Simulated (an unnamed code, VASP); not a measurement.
TiN in VASP and in the unnamed code

```
CELL_PARAMETERS angstrom
0.00000 2.08588 2.08588
2.08588 0.00000 2.08588
2.08588 2.08588 0.00000
ATOMIC_POSITIONS crystal
Ti 0.00000 0.00000 0.00000
N 0.50000 0.50000 0.50000
```

Alike in both runs: functional LDA; k mesh 24 × 24 × 24; occupations gaussian, width 0.1 eV; no spin polarisation.

The unnamed code relaxed the structure, and its values are those at the end. VASP's run is a single point on that final structure, the one shown.

|  | VASP | unnamed code |
| --- | --- | --- |
| version | VASP 6.6.1 | unnamed code |
| potentials or method | VASP PAW LDA potentials, release 64 (Ti_sv, N_h) | scalar-relativistic, plane waves, PAW |
| plane-wave cutoff (eV) | 1330 | 420 |
| valence electrons in the cell | 17 | 17 |

```csv
,VASP,unnamed code,unnamed code less VASP
gap on the k mesh at the Fermi level (eV),none,none,-
pressure (GPa),0.9,0.0,-0.94
```

The unnamed code warns that its potentials were made for another functional, while VASP's fit it. LDA's correlation is that of Perdew and Zunger in VASP and of Perdew and Wang (1992) in the unnamed code. A gap of «none» marks a metal or a gap that the smearing closes.

How long it took:

|  | VASP | unnamed code |
| --- | --- | --- |
| wall time | not given | 5.4 s |
| run on | 1 core | 4 threads |
| processor | AMD EPYC 7R43 (Zen 3) | Intel Xeon Platinum 8375C (Ice Lake) |
| launch command | `mpirun -np 1 vasp_std > vasp.out` | `dft run input.yaml --threads 4 --pin off --max-ram 10240MiB --backend cpu --events-out ev --progress --plain --runs-dir out` |

Each time is that of a single run on a shared host, so it is rough. The unnamed code's time covers its whole relaxation, of 4 steps. The unnamed code was a development build. These times show the scale of the cost.
